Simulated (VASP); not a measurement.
Here is a VASP 6.6.1 calculation.

INCAR

```
SYSTEM = GePd
ALGO     = Normal         ! electronic algorithm
EDIFF    = 1E-6           ! SCF threshold, eV
ENCUT    = 520            ! plane-wave cutoff, eV
GGA      = CA             ! functional
ISIF     = 2              ! what is computed and relaxed
ISMEAR   = -1             ! smearing method
LASPH    = .True.         ! aspherical terms in the spheres
LCHARG   = .True.         ! write CHGCAR
LELF     = .True.         ! ELF
LREAL    = .False.        ! projectors in reciprocal space
LVHAR    = .True.       
LWAVE    = .False.        ! write WAVECAR
NBANDS   = 58             ! bands
NELM     = 100            ! most SCF steps
PREC     = Accurate       ! precision mode
SIGMA    = 0.05           ! smearing width, eV
```

KPOINTS

```
k-points
0
Gamma
  3 4 3
  0 0 0
```

Contents of POSCAR:

```
GePd
1.0
    5.7446155800      0.0000000000      0.0000000000
    0.0000000000      3.4677547700      0.0000000000
    0.0000000000      0.0000000000      6.2928660900
Ge Pd
4 4
Direct
    0.1737407815      0.2528241061      0.5762706449
    0.3173885136      0.7573159506      0.0754146033
    0.6741265705      0.2568036263      0.9240145773
    0.8236114208      0.7450290379      0.4327109398
    0.0039041777      0.2404907657      0.1872930368
    0.4972010677      0.7490223999      0.6945159705
    0.5065489517      0.2451329625      0.3051137546
    0.9999436725      0.7571824348      0.8073370587
```

Potentials or basis: VASP PAW LDA potentials, release 64 (Ge_d, Pd).

Command:

```bash
$ cat potpaw_LDA.64/Ge_d/POTCAR potpaw_LDA.64/Pd/POTCAR > POTCAR
$ mpirun -np 1 vasp_std > vasp.out
```

(1) What does it give for the pressure?

(2) Estimate the band gap on the k mesh.

(3) Estimate the largest force.

## Answers

(1) -1.8 GPa.

(2) zero (band 48 reaches 10.16 eV, above the bottom of band 49 at 8.41 eV).

(3) 0.858 eV/Å.

Caveat: the k points lie up to 0.45 Å⁻¹ apart.

Time and hardware: the LDA single point behind this (8 atoms in its input) needed 96 s of wall time on one MPI rank of Intel Xeon 6975P-C (Granite Rapids). The host was shared, so the time is rough.
